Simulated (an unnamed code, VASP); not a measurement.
Two plane-wave programs on Hf

```
CELL_PARAMETERS angstrom
3.19670 0.00000 0.00000
-1.59835 2.76842 0.00000
0.00000 0.00000 5.05780
ATOMIC_POSITIONS crystal
Hf 0.66667 0.33333 0.75000
Hf 0.33333 0.66667 0.25000
```

Alike in both runs: task relaxation of cell and atoms; functional RPBE; dispersion D3(BJ); k mesh 10 × 10 × 5; occupations fermi-dirac, width 0.05 eV; no spin polarisation.

|  | VASP | unnamed code |
| --- | --- | --- |
| version | VASP 6.6.1 | unnamed code |
| potentials or method | VASP PAW PBE potentials, release 64 (Hf_pv) | unnamed-code PAW |
| plane-wave cutoff (eV) | 600 | 420 |
| valence electrons in the cell | 20 | 52 |

|  | VASP | unnamed code | unnamed code less VASP |
| --- | --- | --- | --- |
| gap on the k mesh at the Fermi level, each at its own relaxed structure (eV) | none | none | - |
| relaxed volume (Å³/atom) | 18.04 | 18.10 | +0.069 |
| relaxed cell length with the largest relative difference (Å) | 4.742 | 4.749 | +0.0076 |

VASP's potentials were made for PBE, not for RPBE. A gap of «none» marks a metal or a gap that the smearing closes. VASP's potentials hold 20 valence electrons a cell and the unnamed code's 52, so a difference there can come from the potentials and not from the codes.

Spin-orbit coupling is off throughout. Noted on VASP's run: the volume moved by over 15 %. Noted on the unnamed code's run: the volume moved by over 15 %; the plane-wave basis is chosen anew once the cell has moved, so the energies of steps on either side of that aren't comparable.

Run times:

- unnamed code: 20 s of wall time on 2 threads of an Intel Xeon at 2.5 GHz (Skylake/Cascade Lake), started by `dft run input.yaml --threads 2 --pin off --max-ram 5632MiB --backend cpu --events-out ev --progress --plain --runs-dir out`.

Each run was timed once on a host shared with other jobs, which can slow it. The unnamed code's time covers its whole relaxation, of 6 steps. The unnamed code was a development build.
